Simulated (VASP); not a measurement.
## ScIn4: relaxation of cell and atoms with PBE

ScIn4:

```xyz
5
Lattice="5.6855 0.0000 0.0000 0.0000 5.6855 0.0000 0.0000 0.0000 5.6855" Properties=species:S:1:pos:R:3 pbc="T T T"
Sc    2.8427    2.8427    2.8427
In    2.8427    0.0000    0.0000
In    0.0000    2.8427    0.0000
In    0.0000    0.0000    2.8427
In    0.0000    0.0000    0.0000
```

The cell was generated, and may not be a known phase.

| Property | Result |
| --- | --- |
| Program | VASP 6.6.1 |
| Task | relaxation of cell and atoms |
| Functional | PBE |
| Potentials or basis | VASP PAW PBE potentials, release 64 (Sc_sv, In_d) |
| Cutoff | 600 eV |
| k mesh | 4 × 4 × 4 |
| Occupations | gaussian, width 0.1 eV |
| Spin | no spin polarisation |
| Dipole correction | no |
| Further INCAR settings | ALGO = Fast; EDIFF = 1e-07; IBRION = 2; EDIFFG = -0.04; NSW = 90; ISIF = 3 |

The relaxed volume is 33.67 Å³/atom and the relaxed cell is a = 5.522 Å, b = 5.522 Å, c = 5.522 Å, α = 90.00°, β = 90.00°, γ = 90.00°. The space group after relaxing (to 0.1 Å) is Pm-3m (No. 221). The energy gained by relaxing is 21.4 meV/atom, the ionic steps are 3 and the pressure after relaxing is 0.0 GPa. The band gap on the k mesh is zero (an odd number of electrons rules out a gap without spin polarisation).

The path:
| step | energy change (eV) | largest force (eV/Å) | pressure (GPa) | volume (Å³) |
| --- | --- | --- | --- | --- |
| 1 | 0.0000 | 0.0000 | -2.00 | 183.78 |
| 2 | -0.1001 | 0.0000 | -0.58 | 171.87 |
| 3 | -0.1072 | 0.0000 | -0.05 | 168.35 |

Final structure:
```
Sc In
1.0
     5.52163    0.00000    0.00000
     0.00000    5.52163    0.00000
     0.00000    0.00000    5.52163
Sc In
1 4
Direct
  0.50000 0.50000 0.50000
  0.50000 0.00000 0.00000
  0.00000 0.50000 0.00000
  0.00000 0.00000 0.50000
  0.00000 0.00000 0.00000
```

Levels at points of the mesh, in eV from the Fermi level:
```tsv
k point	band 27	band 28	band 29	band 30	band 31	band 32	band 33	band 34	band 35	band 36
(0.00, 0.00, 0.00)	-3.65	-2.88	-2.88	-2.88	-1.80	0.51	0.51	0.51	0.64	0.64
(0.50, 0.00, 0.00)	-3.40	-2.47	-2.47	-1.76	-0.55	-0.44	0.40	0.40	0.50	0.50
(0.50, 0.50, 0.00)	-5.91	-2.66	-2.40	-1.86	-0.29	-0.29	0.54	0.64	0.68	0.68
(0.50, 0.50, 0.50)	-5.64	-5.64	-1.88	-1.88	-1.88	-0.24	0.71	0.71	0.79	0.79
```

Run time: 7.6 min on 1 thread of Intel(R) Xeon(R) 6975P-C (Granite Rapids) (shared host), peak memory 0.38 GiB.

Caveat: spin-orbit coupling is left out, which moves the levels of the heavy elements.
